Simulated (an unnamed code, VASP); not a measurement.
## SnTe: VASP beside the unnamed code

File INCAR:

```
SYSTEM = SnTe
ALGO = Normal
EDIFF = 1E-6
ENCUT = 520
GGA = PE
ISIF = 2
ISMEAR = 0
LASPH = .True.
LCHARG = .True.
LELF = .True.
LREAL = .False.
LVHAR = .True.
LWAVE = .False.
NBANDS = 17
NELM = 80
PREC = Accurate
SIGMA = 0.03
```

Contents of KPOINTS:

```
k-points
0
Gamma
  10 10 10
  0 0 0
```

The input POSCAR:

```
SnTe
1.0
    0.0000000000      3.2327813382      3.2327813382
    3.2327813382      0.0000000000      3.2327813382
    3.2327813382      3.2327813382      0.0000000000
Sn Te
1 1
Direct
    0.0114778688     -0.0114778688     -0.0114778688
    0.4893218041      0.5106781959      0.5106781959
```

Input for the unnamed code:

```yaml
crystal:
  lattice:
    - [0.0, 3.2327813382, 3.2327813382]
    - [3.2327813382, 0.0, 3.2327813382]
    - [3.2327813382, 3.2327813382, 0.0]
  atoms:
    - { symbol: Sn, position: [0.0114778688, -0.0114778688, -0.0114778688] }
    - { symbol: Te, position: [0.4893218041, 0.5106781959, 0.5106781959] }
basis:
  ecutwfc: 420
kpoints:
  mp_grid: { grid: [10, 10, 10] }
hamiltonian:
  xc: pbe
scf:
  occupations: { method: gaussian, width: 0.03 }
output:
  forces: true
  stress: true
  eigenvalues: true
```

Change from the starting cell: mode 1 frozen in at -0.074 Å, equal normal strain along x, y and z +0.0083.

Alike in both runs: task single point; functional PBE; k mesh 10 × 10 × 10; occupations gaussian, width 0.03 eV; no spin polarisation.

|  | VASP | unnamed code |
| --- | --- | --- |
| version | VASP 6.6.1 | unnamed code |
| potentials or method | VASP PAW PBE potentials, release 64 (Sn_d, Te) | scalar-relativistic, plane waves, PAW |
| plane-wave cutoff (eV) | 520 | 420 |
| valence electrons in the cell | 20 | 30 |

The unnamed code gave:

| Property | Result |
| --- | --- |
| gap on the k mesh at the Fermi level (eV) | 0.37 |
| least direct gap on the mesh (eV) | 0.37 |
| pressure (GPa) | -0.8 |
| traceless stress, the component that is largest in VASP (GPa) | 0.30 |
| rms of the force components (eV/Å) | 0.009 |

Problem. Estimate VASP's values.

Solution. gap on the k mesh at the Fermi level (eV): 0.38; least direct gap on the mesh (eV): 0.38; pressure (GPa): -0.8; traceless stress, the component that is largest in VASP (GPa): 0.31; rms of the force components (eV/Å): 0.007.

Atom by atom the forces differ by 0.002 eV/Å (rms over components). With one functional, cell and mesh, what is left measures potentials, basis and numerics. VASP's potentials hold 20 valence electrons a cell and the unnamed code's 30, so a difference there can come from the potentials and not from the codes.

Neither program's run includes spin-orbit coupling.

Run times:

|  | VASP | unnamed code |
| --- | --- | --- |
| wall time | not given | 14 s |
| run on | 1 core | 1 thread |
| processor | Intel Xeon 6975P-C (Granite Rapids) | Arm Neoverse V1 |
| launch command | `mpirun -np 1 vasp_std > vasp.out` | `dft run input.yaml --threads 1 --pin off --max-ram 2048MiB --backend cpu --events-out ev --progress --plain --runs-dir out` |

Each time is that of a single run on a host shared with other jobs, which can slow it. A time includes anything else that the run computed. The unnamed code was a development build. These times show the scale of the cost.
